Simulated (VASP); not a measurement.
Write the native input for VASP 6.6.1 that does the following.

- Task: single point
- Functional: HSE06
- Dispersion: D3(BJ)
- Potentials or basis: VASP PAW PBE potentials, release 64 (Nb_sv)
- Cutoff: 400 eV
- k mesh: 7 × 7 × 7
- Occupations: gaussian, width 0.05 eV
- Spin: collinear spin
- Starting moments: [0.5] μB
- Dipole correction: no
- Grid for exact exchange (PRECFOCK): Normal
- Further INCAR settings: ALGO = Normal; EDIFF = 1e-06; NBANDS = 16
- Share of exact exchange: 0.25
- Screening parameter: 0.2079 1/Å

The system is Nb.

```xyz
1
Lattice="-1.6640 1.6640 1.6640 1.6640 -1.6640 1.6640 1.6640 1.6640 -1.6640" Properties=species:S:1:pos:R:3 pbc="T T T"
Nb    0.0000    0.0000    0.0000
```

These files were run (other wordings do the same):

POSCAR

```
Nb
1.0
   -1.6639500000      1.6639500000      1.6639500000
    1.6639500000     -1.6639500000      1.6639500000
    1.6639500000      1.6639500000     -1.6639500000
Nb
1
Direct
    0.0000000000      0.0000000000      0.0000000000
```

INCAR.step1

```
PREC = Accurate ; ENCUT = 400
EDIFF = 1E-5 ; ISMEAR = 0
SIGMA = 0.05 ; LREAL = False
LASPH = True ; NELM = 200
ALGO = Normal ; ISIF = 2
LWAVE = True ; LCHARG = False
ISPIN = 2 ; MAGMOM = 0.5
LORBIT = 11 ; LMAXMIX = 4
GGA = PE ; NBANDS = 16
GGA_COMPAT = False
```

INCAR.step2

```
PREC = Accurate ; ENCUT = 400
EDIFF = 1E-6 ; ISMEAR = 0
SIGMA = 0.05 ; LREAL = False
LASPH = True ; NELM = 200
ALGO = Normal ; ISIF = 2
LWAVE = False ; LCHARG = False
ISPIN = 2 ; MAGMOM = 0.5
LORBIT = 11 ; LMAXMIX = 4
GGA = PE ; LHFCALC = True
HFSCREEN = 0.2079 ; PRECFOCK = Normal
IVDW = 12 ; VDW_S6 = 1.0
VDW_S8 = 2.31 ; VDW_A1 = 0.383
VDW_A2 = 5.685 ; ISTART = 1
NBANDS = 16 ; GGA_COMPAT = False
```

KPOINTS

```
Automatic mesh
0
Gamma
  7 7 7
```

Potentials or basis: VASP PAW PBE potentials, release 64 (Nb_sv).

The run is started by

```bash
$ cat potpaw_PBE.64/Nb_sv/POTCAR > POTCAR
$ cp INCAR.step1 INCAR
$ mpirun -np 1 vasp_std > vasp.out
$ cp INCAR.step2 INCAR
$ mpirun -np 1 vasp_std > vasp.out
```

Results of the run:

* Pressure: -15.9 GPa
* Net moment: 0.38 μB per cell
* Site moments: Nb +0.23 μB
* Valence electrons inside the program's atomic spheres: Nb 10.66
* Dispersion energy per atom: -1.013 eV

Caveat: the k points lie up to 0.38 Å⁻¹ apart; the dispersion term is far too large for a dense solid, which distorts pressure and volume; the PAW data sets were made with another functional, which shifts forces and pressure a little.

It took 37 min on 1 thread of Intel(R) Xeon(R) Platinum 8259CL CPU @ 2.50GHz (Skylake/Cascade Lake), with other jobs on the host, peak memory 0.25 GiB.
